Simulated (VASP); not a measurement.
A run of VASP 6.6.1:

File INCAR:

```
SYSTEM = BaTe
ALGO     = Normal         ! electronic algorithm
EDIFF    = 1E-6           ! SCF threshold, eV
ENCUT    = 520            ! plane-wave cutoff, eV
GGA      = PE             ! functional
ISIF     = 2              ! what is computed and relaxed
ISMEAR   = 0              ! smearing method
LASPH    = .True.         ! aspherical terms in the spheres
LCHARG   = .False.        ! write CHGCAR
LREAL    = .False.        ! projectors in reciprocal space
LWAVE    = .False.        ! write WAVECAR
NBANDS   = 15             ! bands
NELM     = 60             ! most SCF steps
PREC     = Accurate       ! precision mode
SIGMA    = 0.01           ! smearing width, eV
```

File KPOINTS:

```
k-points
0
Gamma
  4 4 4
  0 0 0
```

The input POSCAR:

```
BaTe
1.0
    0.0000000000      3.9141586622      3.9141586622
    3.9141586622      0.0000000000      3.9141586622
    3.9141586622      3.9141586622      0.0000000000
Ba Te
1 1
Direct
    0.0000000000      0.0000000000      0.0000000000
    0.2500000000      0.2500000000      0.2500000000
```

Potentials or basis: VASP PAW PBE potentials, release 64 (Ba_sv, Te).

Command:

```bash
$ cat potpaw_PBE.64/Ba_sv/POTCAR potpaw_PBE.64/Te/POTCAR > POTCAR
$ mpirun -np 1 vasp_std > vasp.out
```

Hardware: 1 thread of Intel(R) Xeon(R) Platinum 8488C (Sapphire Rapids), with other jobs on the host.

Task: Estimate the wall time of this run.

Result: It took 20 s on 1 thread of Intel(R) Xeon(R) Platinum 8488C (Sapphire Rapids), with other jobs on the host, peak memory 0.24 GiB. Counts: scf iterations 15, k points 8.
